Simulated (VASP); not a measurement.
Input of a VASP 6.6.1 run:

Contents of INCAR:

```
SYSTEM = V2N3
ALGO = Normal
EDIFF = 1E-6
ENCUT = 520
GGA = PS
ISIF = 2
ISMEAR = 0
LASPH = .TRUE.
LCHARG = .FALSE.
LREAL = .FALSE.
LWAVE = .FALSE.
NBANDS = 28
NELM = 80
PREC = Accurate
SIGMA = 0.15
```

Contents of KPOINTS:

```
k-points
0
G
  18 18 8
  0 0 0
```

POSCAR

```
V2N3
1.0
    2.7797869938      0.0000000000      0.0000000000
   -1.3898934969      2.4073661537      0.0000000000
    0.0000000000      0.0000000000      6.1963538749
V N
2 3
Direct
    0.6666666667      0.3333333333      0.3021155180
    0.3333333333      0.6666666667      0.6978844820
    0.0000000000      0.0000000000      0.5060519462
    0.0000000000      0.0000000000      0.1134918577
    0.0000000000      0.0000000000      0.8986120347
```

Potentials or basis: VASP PAW PBE potentials, release 64 (V_sv, N).

Run with:

```bash
$ cat potpaw_PBE.64/V_sv/POTCAR potpaw_PBE.64/N/POTCAR > POTCAR
$ mpirun -np 1 vasp_std > vasp.out
```

(1) What does it give for the pressure?

(2) What does it give for the largest force?

Results:

(1) 1.2 GPa.

(2) 1.073 eV/Å.

Caveat: the cell differs from its parent crystal (all N atoms moved +0.037 Å, as atom 3 along Cartesian [0 0 1]); the PAW data sets were made with another functional, which shifts forces and pressure a little; the run has no spin polarisation.

Time and hardware: the PBEsol single point behind this (5 atoms in its input) took 2 min of wall time on one MPI rank of Intel Xeon 6975P-C (Granite Rapids). The host was shared with other jobs, which can slow a run.
